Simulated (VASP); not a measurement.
C, 2 atoms in the cell. The cell holds a sheet with vacuum, 2 atoms: a = 2.459 Å, b = 2.459 Å, c = 23.800 Å, α = 90.00°, β = 90.00°, γ = 120.00°. 

- Program: VASP 6.6.1
- Task: single point
- Functional: PBEsol
- Potentials or basis: VASP PAW PBE potentials, release 64 (C)
- Cutoff: 520 eV
- k mesh: 18 × 18 × 1
- Occupations: gaussian, width 0.03 eV
- Spin: no spin polarisation
- Dipole correction: yes
- Further INCAR settings: ALGO = Normal; EDIFF = 1e-06; NBANDS = 11; NELMDL = -8

Potentials or basis: VASP PAW PBE potentials, release 64 (C).

The run is started by

```bash
$ cat potpaw_PBE.64/C/POTCAR > POTCAR
$ mpirun -np 1 vasp_std > vasp.out
```

Hardware: 1 thread of Intel(R) Xeon(R) Processor (Emerald Rapids) (shared host).

**Question.** Estimate the wall time of this run.

**Answer.** Run time: 74 s on 1 thread of Intel(R) Xeon(R) Processor (Emerald Rapids), with other jobs on the host, peak memory 0.23 GiB. Counts: scf iterations 23, k points 37.
